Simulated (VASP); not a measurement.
**LuSiN2: single point with PBE**

LuSiN2:

```
Lu Si N
1.0
     2.93028    0.00000    0.00000
    -1.46514    2.53770    0.00000
     0.00000    0.00000    5.53704
Lu Si N
1 1 2
Direct
  0.00000 0.00000 0.50000
  0.00000 0.00000 0.00000
  0.66667 0.33333 0.18381
  0.33333 0.66667 0.81619
```

The cell was generated, and may not be a known phase.

```
Program             : VASP 6.6.1
Task                : single point
Functional          : PBE
Potentials or basis : VASP PAW PBE potentials, release 64 (Lu, Si, N)
Cutoff              : 520 eV
k mesh              : 6 × 6 × 4
Occupations         : gaussian, width 0.1 eV
Spin                : no spin polarisation
```

```yaml
Pressure: 0.8 GPa
Largest_force: 0.045 eV/Å
Band_gap_on_the_k_mesh: zero (an odd number of electrons rules out a gap without spin polarisation)
```

Forces in eV/Å, atoms in the order of the input:
```
Lu   0.000  0.000  0.000
Si   0.000  0.000  0.000
N    0.000  0.000 -0.045
N    0.000  0.000  0.045
```

Stress tensor (GPa, compression positive):
```
0.73 0.00 0.00
0.00 0.73 0.00
0.00 0.00 0.85
```

Levels at points of the mesh, in eV from the Fermi level:
```
           k point  band 16  band 17  band 18  band 19  band 20  band 21  band 22  band 23  band 24  band 25
(0.00, 0.00, 0.00)    -3.39    -2.30    -2.30    -2.04    -1.38     2.17     3.07     3.07     3.79     6.18
(0.50, 0.00, 0.00)    -4.65    -4.39    -3.89    -3.38    -1.81     3.30     4.44     5.29     6.85     7.55
(0.00, 0.00, 0.50)    -2.89    -2.89    -2.87    -2.87    -0.12     2.85     2.85     3.61     3.70     6.87
(0.50, 0.00, 0.50)    -4.71    -4.69    -2.76    -2.62    -1.61     2.42     4.01     5.62     6.34     6.91
```

Wall time 13 s on 1 thread of Intel(R) Xeon(R) 6975P-C (Granite Rapids), with other jobs on the host, peak memory 0.19 GiB.

Caveat: the k points lie up to 0.41 Å⁻¹ apart, too coarse for converged energies and pressures of a metal; spin-orbit coupling is left out, which moves the levels of the heavy elements; an odd number of electrons without spin polarisation forces a metal; a magnetic or distorted state may lie lower.
